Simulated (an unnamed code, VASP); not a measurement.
## One calculation of CuAu, two programs

File INCAR:

```
SYSTEM = CuAu
PREC = Accurate
ENCUT = 600
EDIFF = 1E-7
ISMEAR = -1
SIGMA = 0.05
LREAL = .FALSE.
LASPH = .TRUE.
NELM = 60
ALGO = Normal
ISIF = 3
LWAVE = .FALSE.
LCHARG = .FALSE.
GGA = RE
IBRION = 2
NSW = 60
EDIFFG = -0.01
```

Contents of KPOINTS:

```
Automatic mesh
0
G
  11 11 11
  0 0 0
```

Contents of POSCAR:

```
CuAu
1.0
    1.4430568479      0.8331492596      4.2561707609
   -1.4430568479      0.8331492596      4.2561707609
    0.0000000000     -1.6662985192      4.2561707609
Au Cu
1 1
Direct
    0.0000000000      0.0000000000      0.0000000000
    0.5000000000      0.5000000000      0.5000000000
```

File input.yaml:

```yaml
crystal:
  lattice:
    - [1.4430568479, 0.8331492596, 4.2561707609]
    - [-1.4430568479, 0.8331492596, 4.2561707609]
    - [0.0, -1.6662985192, 4.2561707609]
  atoms:
    - { symbol: Au, position: [0.0, 0.0, 0.0] }
    - { symbol: Cu, position: [0.5, 0.5, 0.5] }
hamiltonian:
  xc: revpbe
  pseudopotentials: { kind: paw }
kpoints:
  mp_grid: { grid: [11, 11, 11] }
scf:
  occupations: { method: fermi_dirac, width: 0.05 }
output:
  forces: true
  stress: true
  eigenvalues: true
  write_density: true
  write_potential: true
  elf: true
  volumetric_format: npy
relax:
  f_tol: 0.01
  max_steps: 40
  cell: { stress_tol: 0.05 }
```

Alike in both runs: task relaxation of cell and atoms; functional revPBE; k mesh 11 × 11 × 11; occupations fermi-dirac, width 0.05 eV; no spin polarisation.

|  | VASP | unnamed code |
| --- | --- | --- |
| version | VASP 6.6.1 | unnamed code |
| potentials or method | VASP PAW PBE potentials, release 64 (Au, Cu) | unnamed-code PAW |
| plane-wave cutoff (eV) | 600 | 420 |
| valence electrons in the cell | 22 | 38 |

|  | VASP | unnamed code | unnamed code less VASP |
| --- | --- | --- | --- |
| gap on the k mesh at the Fermi level, each at its own relaxed structure (eV) | none | none | - |
| relaxed volume (Å³/atom) | 15.64 | 15.62 | -0.020 |
| relaxed length of the cell vector where the two differ most in proportion (Å) | 4.709 | 4.706 | -0.0031 |

VASP's potentials were made for PBE, not for revPBE. A gap of «none» marks a metal or a gap that the smearing closes. VASP's potentials hold 22 valence electrons a cell and the unnamed code's 38, so a difference there can come from the potentials and not from the codes.

Neither program's run includes spin-orbit coupling. Noted on the unnamed code's run: the plane-wave basis is chosen anew once the cell has moved, so the energies of steps on either side of that aren't comparable.

Run times:

- unnamed code: 28 s of wall time on 2 threads of an Arm Neoverse V1, started by `dft run input.yaml --threads 2 --pin off --max-ram 5632MiB --backend cpu --events-out ev --progress --plain --runs-dir out`.

Each time is that of a single run on a shared host, so it is rough. The unnamed code's time covers its whole relaxation, of 7 steps. The unnamed code was a development build. These times show the scale of the cost.
